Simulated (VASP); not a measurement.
# WC2 (I4/mmm) in VASP: notebook

WC2 is run at these levels: PBE; tasks: single point, relaxation of cell and atoms.

Everything below comes from runs of VASP 6.6.1. Logs are shortened: lines on timing, memory, paths and dates and some standing lists are left out, and cuts for length are marked.

**1. The cell of the first run**

It takes space group I4/mmm (No. 139, tetragonal). Conventional cell: a = 3.057 Å, b = 3.057 Å, c = 5.956 Å, α = 90.00°, β = 90.00°, γ = 90.00°. Within 1.9 Å of C (site symmetry 4mm) lie 1 C at 1.43 Å. Within 3.1 Å of W (site symmetry 4/mmm) lie 10 C at 2.26 to 2.28 Å and 4 W at 3.06 Å.

**2. Single point, PBE**

The input, INCAR:

```
SYSTEM = WC2
  PREC = Accurate
  ENCUT = 520
  EDIFF = 1E-6
  ISMEAR = 0
  SIGMA = 0.1
  LREAL = .False.
  LASPH = .True.
  NELM = 80
  ALGO = Normal
  ISIF = 2
  LWAVE = .False.
  LCHARG = .False.
  GGA = PE
  NBANDS = 18
```

The input, KPOINTS:

```
Automatic mesh
0
Gamma
  10 10 10
  0 0 0
```

The input, POSCAR:

```
WC2
1.0
   -1.5283252602      1.5283252602      2.9778659752
    1.5283252602     -1.5283252602      2.9778659752
    1.5283252602      1.5283252602     -2.9778659752
C W
2 1
Direct
    0.3798873253      0.3798873253      0.0000000000
    0.6201126747      0.6201126747      0.0000000000
    0.0000000000      0.0000000000      0.0000000000
```

Potentials or basis: VASP PAW PBE potentials, release 64 (C, W_sv).

Started as:

```console
cat potpaw_PBE.64/C/POTCAR potpaw_PBE.64/W_sv/POTCAR > POTCAR
mpirun -np 1 vasp_std > vasp.out
```

OUTCAR:

```text
SYSTEM = WC2
   PREC = Accurate
   ENCUT = 520
   EDIFF = 1E-6
   ISMEAR = 0
   LREAL = .False.
   LASPH = .True.
   NELM = 80
   ISIF = 2
   GGA = PE

 ion  position               nearest neighbor table
   1  0.380  0.380  0.000-   2 1.43   3 2.26   3 2.28   3 2.28   3 2.28   3 2.28
   2  0.620  0.620  0.000-   1 1.43   3 2.26   3 2.28   3 2.28   3 2.28   3 2.28
   3  0.000  0.000  0.000-   1 2.26   2 2.26   2 2.28   1 2.28   2 2.28   2 2.28   2 2.28   1 2.28
                             1 2.28   1 2.28

  LATTYP: Found a body centered tetragonal cell.
 ALAT       =     3.0566505204
 C/A-ratio  =     1.9484504070

  Lattice vectors:

 A1 = (  -1.5283252602,   1.5283252602,   2.9778659752)
 A2 = (   1.5283252602,  -1.5283252602,   2.9778659752)
 A3 = (   1.5283252602,   1.5283252602,  -2.9778659752)

Analysis of symmetry for initial positions (statically):
=====================================================================
 Subroutine PRICEL returns:
 Original cell was already a primitive cell.

 Routine SETGRP: Setting up the symmetry group for a
 body centered tetragonal supercell.

 Subroutine GETGRP returns: Found 16 space group operations
 (whereof 16 operations were pure point group operations)
 out of a pool of 16 trial point group operations.

The static configuration has the point symmetry D_4h.

Analysis of symmetry for dynamics (positions and initial velocities):
=====================================================================
 Subroutine PRICEL returns:
 Original cell was already a primitive cell.

 Routine SETGRP: Setting up the symmetry group for a
 body centered tetragonal supercell.

 Subroutine GETGRP returns: Found 16 space group operations
 (whereof 16 operations were pure point group operations)
 out of a pool of 16 trial point group operations.

The dynamic configuration has the point symmetry D_4h.

 Subroutine INISYM returns: Found 16 space group operations
 (whereof 16 operations are pure point group operations),
 and found     1 'primitive' translations

----------------------------------------------------------------------------------------

                                     Primitive cell

  volume of cell :      27.8225

  direct lattice vectors                    reciprocal lattice vectors
[... 86 lines left out ...]
   LASPH  =      T    aspherical Exc in radial PAW
   ENCUT  =  520.0 eV  38.22 Ry    6.18 a.u.   6.84  6.84  6.84*2*pi/ulx,y,z
   NELM   =     80;   NELMIN=  2; NELMDL= -5     # of ELM steps
   EDIFF  = 0.1E-05   stopping-criterion for ELM
   LREAL  =      F    real-space projection
   EDIFFG = 0.1E-04   stopping-criterion for IOM
   NSW    =      0    number of steps for IOM
   IBRION =     -1    ionic relax: 0-MD 1-quasi-New 2-CG
   NFREE  =      0    steps in history (QN), initial steepest desc. (CG)
   ISIF   =      2    stress and relaxation
   ISYM   =      2    0-nonsym 1-usesym 2-fastsym
   POTIM  = 0.5000    time-step for ionic-motion
   TEBEG  =    0.0;   TEEND  =   0.0 temperature during run
   PSTRESS=    0.0 pullay stress
   NELECT =      22.0000    total number of electrons
   NUPDOWN=      -1.0000    fix difference up-down
   EMIN   =  10.00;   EMAX   =-10.00  energy-range for DOS
   EFERMI =   0.00;   METHOD = LEGACY
   ISMEAR =     0;   SIGMA  =   0.10  broadening in eV -4-tet -1-fermi 0-gaus
   EFERMI_NEDOS =   21; number of points for ismear=-14 and -15
   IALGO  =     38    algorithm
   IMIX   =      4    mixing-type and parameters
     AMIX     =   0.40;   BMIX     =  1.00
     AMIX_MAG =   1.60;   BMIX_MAG =  1.00
  volume/ion in A,a.u.               =       9.27        62.59
  Fermi-wavevector in a.u.,A,eV,Ry     =   1.513852  2.860766 31.181132  2.291749
  Thomas-Fermi vector in A             =   2.623588
   LORBIT       =      0    0 simple, 1 ext, 2 COOP (PROOUT), +10 PAW based schemes
   GGA     = PE    functional components
   LHFCALC =     F    Hartree Fock is set to
   AEXX    =    0.0000 exact exchange contribution
   IVDW    =     0    specifies the selected vdW correction
   LEPSILON=     F    determine dielectric tensor
   LRPA    =     F    only Hartree local field effects (RPA)
 non-spin polarized calculation
 Gauss-broadening in eV      SIGMA  =   0.10
  energy-cutoff  :      520.00
  volume of cell :       27.82
 maximum number of plane-waves:       763
   NGX = 13   NGY = 13   NGZ = 13

 number of electron      22.0000001 magnetization

 Free energy of the ion-electron system (eV)
  ---------------------------------------------------
  ext. energy  EPLUGINS =         0.00000000
  ---------------------------------------------------
  free energy    TOTEN  =       -28.02344427 eV

  energy without entropy =      -28.01533392  energy(sigma->0) =      -28.01938910

 E-fermi :  10.9610     XC(G=0): -13.4150

 val. band max:       10.9399759676   @ k =   0.0000   0.0000   0.0000
 cond. band min:      10.9644284333   @ k =  -0.2000   0.4000   0.2000
 fundamental gap:      0.0244524657
 Fermi energy:        10.9609528437

 k-point     1 :       0.0000    0.0000    0.0000
  band No.  band energies     occupation
      1     -64.0942      2.00000
      2     -28.3006      2.00000
      3     -28.3006      2.00000
      4     -28.0513      2.00000
      5      -7.1590      2.00000
      6       2.1632      2.00000
[... 481 lines left out ...]
      5      -5.2757      2.00000
      6       1.3364      2.00000
[... 10 lines left out ...]
     17      20.2598      0.00000
     18      23.0991      0.00000

 [... further k-points ...]

------------------------ aborting loop because EDIFF is reached ----------------------------------------

  FORCE on cell =-STRESS in cart. coord.  units (eV):
  Direction    XX          YY          ZZ          XY          YZ          ZX
  --------------------------------------------------------------------------------------
  -------------------------------------------------------------------------------------
  Total        0.2074370      0.2074370      0.2222895      0.0000000      0.0000000     -0.0000000
  in kB       11.9453820     11.9453820     12.8006741      0.0000000      0.0000000     -0.0000000
  external PRESSURE =      12.2304794 kB  Pullay stress =       0.0000000 kB

 VOLUME and BASIS-vectors are now :
 -----------------------------------------------------------------------------
  energy-cutoff  :      520.00
  volume of cell :       27.82
      direct lattice vectors                 reciprocal lattice vectors
    -1.528325260  1.528325260  2.977865975     0.000000000  0.327155490  0.167905475
     1.528325260 -1.528325260  2.977865975     0.327155490  0.000000000  0.167905475
     1.528325260  1.528325260 -2.977865975     0.327155490  0.327155490  0.000000000

 POSITION                                       TOTAL-FORCE (eV/Angst)
 -----------------------------------------------------------------------------------
      0.00000      0.00000      2.26251        -0.000000     -0.000000     -0.099702
      0.00000      0.00000      3.69322         0.000000      0.000000      0.099702
      0.00000      0.00000      0.00000         0.000000      0.000000      0.000000
 -----------------------------------------------------------------------------------
    total drift:                                0.000000     -0.000000      0.000000

  FREE ENERGIE OF THE ION-ELECTRON SYSTEM (eV)
  ---------------------------------------------------
  free  energy   TOTEN  =       -28.0234442719 eV

  energy  without entropy=      -28.0153339182  energy(sigma->0) =      -28.01938910
```

OSZICAR:

```text
N       E                     dE             d eps       ncg     rms          rms(c)
DAV:   1     0.142172502102E+03    0.14217E+03   -0.11589E+04  3672   0.133E+03
DAV:   2    -0.266974418095E+02   -0.16887E+03   -0.16447E+03  4368   0.355E+02
DAV:   3    -0.329550355794E+02   -0.62576E+01   -0.61573E+01  4232   0.626E+01
DAV:   4    -0.330139089141E+02   -0.58873E-01   -0.58812E-01  4336   0.643E+00
DAV:   5    -0.330143636172E+02   -0.45470E-03   -0.45464E-03  4172   0.590E-01    0.306E+01
DAV:   6    -0.286826370171E+02    0.43317E+01   -0.47585E+01  4244   0.361E+01    0.715E+00
DAV:   7    -0.280483597675E+02    0.63428E+00   -0.42067E+00  4072   0.131E+01    0.750E+00
DAV:   8    -0.280244970451E+02    0.23863E-01   -0.11451E-01  3950   0.255E+00    0.555E-01
DAV:   9    -0.280235232008E+02    0.97384E-03   -0.61575E-03  4138   0.460E-01    0.178E-01
DAV:  10    -0.280234465386E+02    0.76662E-04   -0.48782E-04  3962   0.195E-01    0.362E-02
DAV:  11    -0.280234457887E+02    0.74987E-06   -0.15716E-05  4210   0.320E-02    0.843E-03
DAV:  12    -0.280234442603E+02    0.15284E-05   -0.19103E-06  2370   0.112E-02    0.173E-03
DAV:  13    -0.280234442719E+02   -0.11610E-07   -0.15710E-07  2076   0.347E-03
   1 F= -.28023444E+02 E0= -.28019389E+02  d E =-.811035E-02
```

Run time: 88 s. Hardware: 1 thread of Intel Xeon Platinum 8488C (Sapphire Rapids), shared host; peak memory 0.19 GiB.

Results:

```
Free energy            : -28.0234 eV
Pressure               : 1.2 GPa
Largest force          : 0.100 eV/Å
Band gap on the k mesh : zero (bands 11 and 12 overlap by 3.82 eV)
```

Forces in eV/Å, atoms in the order of the input:
```
C    0.000  0.000 -0.100
C    0.000  0.000  0.100
W    0.000  0.000  0.000
```

Caveat: spin-orbit coupling is left out, which moves the levels of the heavy elements.

**3. Relaxation of cell and atoms, PBE**

This run uses another cell than the first one, of 9.19 Å³/atom.

The input, INCAR:

```
ALGO = Normal
EDIFF = 1E-7
EDIFFG = -0.05
ENCUT = 600
GGA = PE
IBRION = 2
ISIF = 3
ISMEAR = 0
LASPH = T
LCHARG = F
LREAL = F
LWAVE = F
NELM = 100
NSW = 80
PREC = Accurate
SIGMA = 0.1
```

The input, KPOINTS:

```
k-points
0
Gamma
  10 10 10
```

The input, POSCAR:

```
WC2
1.0
   -1.4143176193      1.4143176193      3.4457136089
    1.4143176193     -1.4143176193      3.4457136089
    1.4143176193      1.4143176193     -3.4457136089
C W
2 1
Direct
    0.3345744052      0.3345744052      0.0000000000
    0.6654255948      0.6654255948      0.0000000000
    0.0000000000      0.0000000000      0.0000000000
```

Potentials or basis: VASP PAW PBE potentials, release 64 (C, W_sv).

Started as:

```console
cat potpaw_PBE.64/C/POTCAR potpaw_PBE.64/W_sv/POTCAR > POTCAR
mpirun -np 1 vasp_std > vasp.out
```

OUTCAR:

```text
EDIFF = 1E-7
   EDIFFG = -0.05
   ENCUT = 600
   GGA = PE
   IBRION = 2
   ISIF = 3
   ISMEAR = 0
   LASPH = T
   LREAL = F
   NELM = 100
   NSW = 80
   PREC = Accurate

 ion  position               nearest neighbor table
   1  0.335  0.335  0.000-   3 2.30   3 2.30   3 2.30   3 2.30   3 2.31
   2  0.665  0.665  0.000-   3 2.30   3 2.30   3 2.30   3 2.30   3 2.31
   3  0.000  0.000  0.000-   2 2.30   2 2.30   2 2.30   1 2.30   2 2.30   1 2.30   1 2.30   1 2.30
                             1 2.31   2 2.31

  LATTYP: Found a body centered tetragonal cell.
 ALAT       =     2.8286352386
 C/A-ratio  =     2.4363081969

  Lattice vectors:

 A1 = (  -1.4143176193,   1.4143176193,   3.4457136089)
 A2 = (   1.4143176193,  -1.4143176193,   3.4457136089)
 A3 = (   1.4143176193,   1.4143176193,  -3.4457136089)

Analysis of symmetry for initial positions (statically):
=====================================================================
 Subroutine PRICEL returns:
 Original cell was already a primitive cell.

 Routine SETGRP: Setting up the symmetry group for a
 body centered tetragonal supercell.

 Subroutine GETGRP returns: Found 16 space group operations
 (whereof 16 operations were pure point group operations)
 out of a pool of 16 trial point group operations.

The static configuration has the point symmetry D_4h.

Analysis of symmetry for dynamics (positions and initial velocities):
=====================================================================
 Subroutine PRICEL returns:
 Original cell was already a primitive cell.

 Routine SETGRP: Setting up the symmetry group for a
 body centered tetragonal supercell.

 Subroutine GETGRP returns: Found 16 space group operations
 (whereof 16 operations were pure point group operations)
 out of a pool of 16 trial point group operations.

The dynamic configuration has the point symmetry D_4h.

 Subroutine INISYM returns: Found 16 space group operations
 (whereof 16 operations are pure point group operations),
 and found     1 'primitive' translations

----------------------------------------------------------------------------------------

                                     Primitive cell

  volume of cell :      27.5698

  direct lattice vectors                    reciprocal lattice vectors
[... 145 lines left out ...]
  -------------------------------------------------------------------------------------
  Total       -0.7876192     -0.7876192     -2.8354685      0.0000000      0.0000000      0.0000000
  in kB      -45.7713581    -45.7713581   -164.7791812      0.0000000      0.0000000      0.0000000
  external PRESSURE =     -85.4406325 kB  Pullay stress =       0.0000000 kB
[... 92 lines left out ...]
  FREE ENERGIE OF THE ION-ELECTRON SYSTEM (eV)
  ---------------------------------------------------
  free  energy   TOTEN  =       -27.5205713462 eV

  energy  without entropy=      -27.5152630815  energy(sigma->0) =      -27.51791721

 E-fermi :   9.7856     XC(G=0): -12.9928

 val. band max:        9.7430682173   @ k =  -0.4000  -0.4000   0.3000
 cond. band min:       9.7908650982   @ k =  -0.2000   0.4000   0.1000
 fundamental gap:      0.0477968809
 Fermi energy:         9.7855577989

 k-point     1 :       0.0000    0.0000    0.0000
  band No.  band energies     occupation
      1     -65.3133      2.00000
      2     -29.4809      2.00000
      3     -29.4809      2.00000
      4     -29.2491      2.00000
      5      -7.6179      2.00000
      6       1.7490      2.00000
      7       4.6326      2.00000
      8       5.9676      2.00000
      9       6.8072      2.00000
     10       6.8072      2.00000
     11       7.1527      2.00000
     12       7.1527      2.00000
     13       9.8806      0.17874
     14      11.7738      0.00000
[... 403 lines left out ...]
      4     -29.2464      2.00000
      5      -5.8918      2.00000
      6       0.8296      2.00000
      7       3.1127      2.00000
      8       3.5990      2.00000
      9       5.6079      2.00000
     10       7.3354      2.00000
     11       7.4866      2.00000
     12      11.7126      0.00000
     13      11.9834      0.00000
     14      13.2848      0.00000
     15      14.9001      0.00000

 [... further k-points ...]

[... ionic steps 4 to 28 ...]

--------------------------------------- Ionic step       29  -------------------------------------------

 number of electron      22.0000000 magnetization

------------------------ aborting loop because EDIFF is reached ----------------------------------------
[... 69 lines left out ...]
--------------------------------------- Ionic step       31  -------------------------------------------

 number of electron      22.0000000 magnetization

 Free energy of the ion-electron system (eV)
  ---------------------------------------------------
  ext. energy  EPLUGINS =         0.00000000
  ---------------------------------------------------
  free energy    TOTEN  =       -28.02771180 eV

  energy without entropy =      -28.01965054  energy(sigma->0) =      -28.02368117

 E-fermi :  10.9228     XC(G=0): -13.4010

 val. band max:       10.9017938207   @ k =   0.0000   0.0000   0.0000
 cond. band min:      10.9276661105   @ k =  -0.2000   0.4000   0.2000
 fundamental gap:      0.0258722898
 Fermi energy:        10.9228444135

 k-point     1 :       0.0000    0.0000    0.0000
  band No.  band energies     occupation
      1     -64.1339      2.00000
      2     -28.3393      2.00000
      3     -28.3393      2.00000
      4     -28.0900      2.00000
      5      -7.1658      2.00000
      6       2.1481      2.00000
      7       5.8741      2.00000
      8       6.8742      2.00000
      9       7.3553      2.00000
     10       7.3553      2.00000
     11       8.0579      2.00000
     12       8.0579      2.00000
     13      10.9018      1.23407
     14      12.9614      0.00000
[... 445 lines left out ...]
  FREE ENERGIE OF THE ION-ELECTRON SYSTEM (eV)
  ---------------------------------------------------
  free  energy   TOTEN  =       -28.0277117961 eV

  energy  without entropy=      -28.0196505371  energy(sigma->0) =      -28.02368117

 reached required accuracy - stopping structural energy minimisation
```

OSZICAR:

```text
N       E                     dE             d eps       ncg     rms          rms(c)
DAV:   1     0.150804227585E+03    0.15080E+03   -0.13008E+04  3060   0.175E+03
[... 313 lines left out ...]
DAV:   1    -0.280310244411E+02   -0.39356E-02   -0.91924E-02  3074   0.359E+00    0.666E-01
DAV:   2    -0.280283887381E+02    0.26357E-02   -0.14134E-02  3326   0.105E+00    0.157E-01
DAV:   3    -0.280278530059E+02    0.53573E-03   -0.14607E-03  3683   0.240E-01    0.784E-02
DAV:   4    -0.280277133420E+02    0.13966E-03   -0.42664E-04  3711   0.203E-01    0.479E-02
DAV:   5    -0.280277131395E+02    0.20252E-06   -0.15461E-05  3557   0.386E-02    0.839E-03
DAV:   6    -0.280277117251E+02    0.14144E-05   -0.42978E-06  3858   0.141E-02    0.727E-04
DAV:   7    -0.280277117961E+02   -0.71049E-07   -0.98598E-08  1951   0.295E-03
  31 F= -.28027712E+02 E0= -.28023681E+02  d E =-.623004E-03
```

Run time: 26 min. Hardware: 1 thread of Intel Xeon Platinum 8488C (Sapphire Rapids), shared host; peak memory 0.22 GiB.

What came out:

| Property | Result |
| --- | --- |
| Free energy | -28.0277 eV |
| Relaxed volume | 9.30 Å³/atom |
| Relaxed cell | a = 3.682 Å, b = 3.682 Å, c = 3.682 Å, α = 130.90°, β = 130.90°, γ = 71.97° |
| Space group after relaxing (to 0.1 Å) | I4/mmm (No. 139) |
| Pressure after relaxing | 0.1 GPa |
| Largest force after relaxing | 0.015 eV/Å |
| Band gap on the k mesh | zero (bands 11 and 12 overlap by 3.80 eV) |

Forces on the atoms (eV/Å):
```
C    0.000  0.000 -0.015
C    0.000  0.000  0.015
W    0.000  0.000  0.000
```

Stress tensor (GPa, compression positive):
```
0.20 0.00 0.00
0.00 0.20 0.00
0.00 0.00 0.05
```

Final structure:
```xyz
3
Lattice="-1.5299 1.5299 2.9798 1.5299 -1.5299 2.9798 1.5299 1.5299 -2.9798" Properties=species:S:1:pos:R:3 pbc="T T T"
C     0.0000    0.0000    2.2633
C     1.5299    1.5299    0.7165
W     0.0000    0.0000    0.0000
```

Caveat: spin-orbit coupling is left out, which moves the levels of the heavy elements. PBE usually gives volumes a little too large and moduli too small.

(Continued in part 2 of 2.)

The gap in the log of VASP goes by the Fermi energy; the results here count the filled bands.